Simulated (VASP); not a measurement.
Set up this calculation in VASP 6.6.1, as the native input.

| Property | Result |
| --- | --- |
| Task | relaxation of the atoms |
| Functional | PBE |
| Potentials or basis | VASP PAW PBE potentials, release 64 (Ga_d, N, B, P) |
| Cutoff | 520 eV |
| k mesh | 12 × 12 × 1 |
| Occupations | gaussian, width 0.04 eV |
| Spin | no spin polarisation |
| Dipole correction | yes |
| Further INCAR settings | ALGO = Normal; EDIFF = 1e-07; NELMDL = -8; IBRION = 2; EDIFFG = -0.006; NSW = 90 |
| Atoms held along some axes (from 0) | atom 0 along a and b; atom 2 along a and b |

The structure of GaBPN (an interface model) lies in POSCAR:

```
GaBPN
1.0
    3.2128303363      0.0000000000      0.0000000000
   -1.6064151681      2.7823926972      0.0000000000
    0.0000000000      0.0000000000     18.6000000000
Ga N B P
1 1 1 1
Selective dynamics
Direct
    0.3333330000      0.6666670000      0.4032258065  F F T
    0.6666670000      0.3333330000      0.4032258065  T T T
    0.0000000000      0.0000000000      0.5967741935  F F T
    0.6666670000      0.3333330000      0.5967741935  T T T
```

One way to write it, as run:

INCAR

```
PREC = Accurate
ENCUT = 520
EDIFF = 1E-7
ISMEAR = 0
SIGMA = 0.04
LREAL = F
LASPH = T
NELM = 120
ALGO = Normal
ISIF = 2
LWAVE = F
LCHARG = F
LDIPOL = T
IDIPOL = 3
DIPOL = 0.5 0.5 0.500
GGA = PE
IBRION = 2
NSW = 90
EDIFFG = -0.006
GGA_COMPAT = F
NELMIN = 4
NELMDL = -8
```

KPOINTS

```
Automatic mesh
0
Gamma
  12 12 1
```

Potentials or basis: VASP PAW PBE potentials, release 64 (Ga_d, N, B, P).

Command:

```console
$ cat potpaw_PBE.64/Ga_d/POTCAR potpaw_PBE.64/N/POTCAR potpaw_PBE.64/B/POTCAR potpaw_PBE.64/P/POTCAR > POTCAR
$ mpirun -np 1 vasp_std > vasp.out
```

It gave:

| Item | Value |
| --- | --- |
| Energy gained by relaxing | 13.0 meV/atom |
| Ionic steps | 26 |
| Band gap on the k mesh | 0.87 eV |

Wall time 34 min on 1 thread of Oxide Virtual Turin-like Processor (shared host), peak memory 0.29 GiB.
